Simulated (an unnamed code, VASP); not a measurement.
# One calculation of Ge, two programs

```
Ge
1.0
    -0.02372    2.76076   -0.00285
     0.01657   -0.00569    5.46079
     5.48784   -0.04743    0.01657
Ge
4
Direct
  0.49122 0.25628 0.25659
  0.50567 0.74384 0.23524
  0.52611 0.25502 0.75352
  0.47700 0.74486 0.75466
```

Change from the starting cell: cell x4, atoms moved at random (sigma 0.05 Å) and cell strained at random (1.5 %), then relaxed without symmetry.

Alike in both runs: task relaxation of cell and atoms; functional PBE; k mesh 8 × 4 × 4; occupations gaussian, width 0.2 eV; no spin polarisation.

|  | VASP | unnamed code |
| --- | --- | --- |
| version | VASP 6.6.1 | unnamed code |
| potentials or method | VASP PAW PBE potentials, release 64 (Ge_d) | scalar-relativistic, plane waves, PAW |
| plane-wave cutoff (eV) | 600 | 420 |
| valence electrons in the cell | 56 | 56 |

|  | VASP | unnamed code | unnamed code less VASP |
| --- | --- | --- | --- |
| gap on the k mesh at the Fermi level, each at its own relaxed structure (eV) | none | none | - |
| relaxed volume (Å³/atom) | 20.21 | 20.27 | +0.054 |
| relaxed length of the cell vector where the two differ most in proportion (Å) | 5.301 | 5.316 | +0.0157 |

A gap of «none» marks a metal or a gap that the smearing closes.

Time and hardware:

- unnamed code: 5.5 min of wall time on 1 thread of an Intel Xeon at 2.5 GHz (Skylake/Cascade Lake), started by `dft run input.yaml --threads 1 --pin off --max-ram 2560MiB --backend cpu --events-out ev --progress --plain --runs-dir out`.

Each time is that of a single run on a host shared with other jobs, which can slow it. The unnamed code's time covers its whole relaxation, of 11 steps. The unnamed code was a development build. These times show the scale of the cost.
